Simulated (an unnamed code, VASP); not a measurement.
**Mg7CoS8: VASP beside the unnamed code**

INCAR

```
SYSTEM = Mg7CoS8
  PREC = Accurate
  ENCUT = 520
  EDIFF = 1E-6
  ISMEAR = 0
  SIGMA = 0.05
  LREAL = Auto
  LASPH = .True.
  NELM = 150
  ALGO = Normal
  ISIF = 2
  LWAVE = .False.
  LCHARG = .False.
  ISPIN = 2
  MAGMOM = 3 0 0 0 0 0 0 0 0 0 0 0 0 0 0 0
  LORBIT = 11
  LMAXMIX = 4
  LDAU = .True.
  LDAUTYPE = 2
  LDAUL = 2 -1 -1
  LDAUU = 4 0 0
  LDAUJ = 0 0 0
  LDAUPRINT = 1
  GGA = PS
  IBRION = 2
  NSW = 50
  EDIFFG = -0.03
  KPAR = 2
```

File KPOINTS:

```
Automatic mesh
0
Gamma
  3 3 3
  0 0 0
```

POSCAR

```
Mg7CoS8
1.0
    0.0000000000      5.2033000000      5.2033000000
    5.2033000000      0.0000000000      5.2033000000
    5.2033000000      5.2033000000      0.0000000000
Co Mg S
1 7 8
Direct
    0.0000000000      0.0000000000      0.0000000000
    0.0000000000      0.0000000000      0.5000000000
    0.0000000000      0.5000000000      0.0000000000
    0.0000000000      0.5000000000      0.5000000000
    0.5000000000      0.0000000000      0.0000000000
    0.5000000000      0.0000000000      0.5000000000
    0.5000000000      0.5000000000      0.0000000000
    0.5000000000      0.5000000000      0.5000000000
    0.2500000000      0.2500000000      0.2500000000
    0.2500000000      0.2500000000      0.7500000000
    0.2500000000      0.7500000000      0.2500000000
    0.2500000000      0.7500000000      0.7500000000
    0.7500000000      0.2500000000      0.2500000000
    0.7500000000      0.2500000000      0.7500000000
    0.7500000000      0.7500000000      0.2500000000
    0.7500000000      0.7500000000      0.7500000000
```

Input for the unnamed code:

```yaml
crystal:
  lattice:
    - [0.0, 5.2033, 5.2033]
    - [5.2033, 0.0, 5.2033]
    - [5.2033, 5.2033, 0.0]
  atoms:
    - { symbol: Co, position: [0.0, 0.0, 0.0], spin: 3.0 }
    - { symbol: Mg, position: [0.0, 0.0, 0.5] }
    - { symbol: Mg, position: [0.0, 0.5, 0.0] }
    - { symbol: Mg, position: [0.0, 0.5, 0.5] }
    - { symbol: Mg, position: [0.5, 0.0, 0.0] }
    - { symbol: Mg, position: [0.5, 0.0, 0.5] }
    - { symbol: Mg, position: [0.5, 0.5, 0.0] }
    - { symbol: Mg, position: [0.5, 0.5, 0.5] }
    - { symbol: S, position: [0.25, 0.25, 0.25] }
    - { symbol: S, position: [0.25, 0.25, 0.75] }
    - { symbol: S, position: [0.25, 0.75, 0.25] }
    - { symbol: S, position: [0.25, 0.75, 0.75] }
    - { symbol: S, position: [0.75, 0.25, 0.25] }
    - { symbol: S, position: [0.75, 0.25, 0.75] }
    - { symbol: S, position: [0.75, 0.75, 0.25] }
    - { symbol: S, position: [0.75, 0.75, 0.75] }
basis:
  ecutwfc: 420
  ecutrho_ratio: 4
kpoints:
  mp_grid: { grid: [3, 3, 3] }
hamiltonian:
  xc: pbesol
  hubbard: { sites: [{ species: Co, l: d, u_eff: 4.0 }] }
scf:
  occupations: { method: gaussian, width: 0.05 }
  lower_state_search: "off"
output:
  forces: true
  stress: true
  eigenvalues: true
  populations: true
magnetization:
  spin_polarized: true
relax:
  f_tol: 0.03
  max_steps: 30
```

Alike in both runs: task relaxation of the atoms; functional PBEsol; k mesh 3 × 3 × 3; occupations gaussian, width 0.05 eV; collinear spin; Hubbard terms Co d U = 4.0 eV.

|  | VASP | unnamed code |
| --- | --- | --- |
| version | VASP 6.6.1 | unnamed code |
| potentials or method | VASP PAW PBE potentials, release 64 (Co, Mg, S) | scalar-relativistic, plane waves, PAW |
| plane-wave cutoff (eV) | 520 | 420 |
| valence electrons in the cell | 71 | 135 |

VASP gave:

```
gap on the k mesh at the Fermi level, each at its own relaxed structure (eV) : none
net moment per atom (μB)                                                     : 0.13
size of the moment on the site where the two differ most (μB)                : 2.16
```

**Question.** Estimate the unnamed code's values.

**Answer.** gap on the k mesh at the Fermi level, each at its own relaxed structure (eV): none; net moment per atom (μB): 0.06; size of the moment on the site where the two differ most (μB): 1.45.

VASP's potentials were made for PBE, not for PBEsol. Site moments also hang on the region over which each program counts them. The programs project onto different local orbitals, so the same U acts differently, and such runs can settle in different states. A gap of «none» marks a metal or a gap that the smearing closes. VASP's potentials hold 71 valence electrons a cell and the unnamed code's 135, so a difference there can come from the potentials and not from the codes. The unnamed code's warnings: filled band counts differ across k points, stress scf threshold loose.

Cost of the runs:

- unnamed code: 8.5 s of wall time on 4 threads of an Intel Xeon 6975P-C (Granite Rapids), started by `dft run input.yaml --threads 4 --pin off --max-ram 8192MiB --backend cpu --events-out ev --progress --plain --runs-dir out`.

Each run was timed once on a host shared with other jobs, which can slow it. The unnamed code's time covers its whole relaxation, of 3 steps. The unnamed code was a development build.
